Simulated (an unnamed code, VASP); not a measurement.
MgO: VASP beside the unnamed code

Contents of INCAR:

```
ALGO = Normal
EDIFF = 1E-6
ENCUT = 600
GGA = CA
GGA_COMPAT = F
ISIF = 2
ISMEAR = 0
LASPH = T
LCHARG = F
LREAL = F
LWAVE = F
NBANDS = 11
NELM = 120
PREC = Accurate
SIGMA = 0.02
```

KPOINTS

```
k-points
0
Gamma
  10 10 10
```

Contents of POSCAR:

```
MgO
1.0
    0.0000000000      2.0378774223      2.0378774223
    2.0378774223      0.0000000000      2.0378774223
    2.0378774223      2.0378774223      0.0000000000
Mg O
1 1
Direct
    0.0000000000      0.0000000000      0.0000000000
    0.5000000000      0.5000000000      0.5000000000
```

Input for the unnamed code:

```yaml
crystal:
  lattice:
    - [0.0, 2.0378774223, 2.0378774223]
    - [2.0378774223, 0.0, 2.0378774223]
    - [2.0378774223, 2.0378774223, 0.0]
  atoms:
    - { symbol: Mg, position: [0.0, 0.0, 0.0] }
    - { symbol: O, position: [0.5, 0.5, 0.5] }
basis:
  ecutwfc: 420
kpoints:
  mp_grid: { grid: [10, 10, 10] }
hamiltonian:
  xc: lda
  pseudopotentials: { kind: paw, paw: { folder: soft_1 } }
scf:
  occupations: { method: gaussian, width: 0.02 }
output:
  forces: true
  stress: true
  eigenvalues: true
```

Alike in both runs: task single point; functional LDA; k mesh 10 × 10 × 10; occupations gaussian, width 0.02 eV; no spin polarisation.

|  | VASP | unnamed code |
| --- | --- | --- |
| version | VASP 6.6.1 | unnamed code |
| potentials or method | VASP PAW LDA potentials, release 64 (Mg, O), cutoff 600 eV | scalar-relativistic, plane waves, PAW |
| valence electrons in the cell | 8 | 16 |

The unnamed code gave:

```
gap on the k mesh at the Fermi level (eV) : 5.68
least direct gap on the mesh (eV)         : 5.68
pressure (GPa)                            : 12.1
```

Task: Which values does VASP return?

Result: gap on the k mesh at the Fermi level (eV): 5.68; least direct gap on the mesh (eV): 5.68; pressure (GPa): 9.9.

LDA's correlation is that of Perdew and Zunger in VASP and of Perdew and Wang (1992) in the unnamed code. VASP's potentials hold 8 valence electrons a cell and the unnamed code's 16, so a difference there can come from the potentials and not from the codes.

Cost of the runs:

|  | VASP | unnamed code |
| --- | --- | --- |
| wall time | not given | 0.24 s |
| run on | 1 core | 4 threads |
| processor | Intel Xeon 6975P-C (Granite Rapids) | Intel Xeon 6975P-C (Granite Rapids) |
| launch command | `mpirun -np 1 vasp_std > vasp.out` | `dft run input.yaml --threads 4 --pin off --max-ram 10240MiB --backend cpu --events-out ev --progress --plain --runs-dir out` |

Each run was timed once on a host shared with other jobs, which can slow it. A time includes anything else that the run computed. The unnamed code was a development build.
